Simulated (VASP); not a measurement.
Set up this calculation in VASP 6.6.1, as the native input.

| Property | Result |
| --- | --- |
| Task | relaxation of the atoms |
| Functional | PBE |
| Potentials or basis | VASP PAW PBE potentials, release 64 (Ru_pv, Sc_sv) |
| Cutoff | 520 eV |
| k mesh | 6 × 6 × 6 |
| Occupations | fermi-dirac, width 0.05 eV |
| Spin | no spin polarisation |
| Dipole correction | no |
| Further INCAR settings | ALGO = Normal; EDIFF = 1e-06; IBRION = 2; EDIFFG = -0.01; NSW = 60 |

The structure of ScRu3 lies in POSCAR:

```
ScRu3
1.0
    3.8990526300      0.0000000000      0.0000000000
    0.0000000000      3.8990526300      0.0000000000
    0.0000000000      0.0000000000      3.9384370000
Ru Sc
3 1
Direct
    0.5000000000      0.5000000000      0.0000000000
    0.5000000000      0.0000000000      0.5000000000
    0.0000000000      0.5000000000      0.5000000000
    0.0000000000      0.0000000000      0.0000000000
```

These files were run (other wordings do the same):

INCAR

```
  PREC = Accurate
  ENCUT = 520
  EDIFF = 1E-6
  ISMEAR = -1
  SIGMA = 0.05
  LREAL = False
  LASPH = True
  NELM = 60
  ALGO = Normal
  ISIF = 2
  LWAVE = False
  LCHARG = False
  GGA = PE
  IBRION = 2
  NSW = 60
  EDIFFG = -0.01
```

KPOINTS

```
Automatic mesh
0
Gamma
  6 6 6
```

Potentials or basis: VASP PAW PBE potentials, release 64 (Ru_pv, Sc_sv).

Run with:

```sh
$ cat potpaw_PBE.64/Ru_pv/POTCAR potpaw_PBE.64/Sc_sv/POTCAR > POTCAR
$ mpirun -np 1 vasp_std > vasp.out
```

It gave:

```
Pressure after relaxing : 2.3 GPa
Band gap on the k mesh  : zero (an odd number of electrons rules out a gap without spin polarisation)
```

Wall time 110 s on 1 thread of Intel(R) Xeon(R) Processor (Emerald Rapids), with other jobs on the host, peak memory 0.21 GiB.
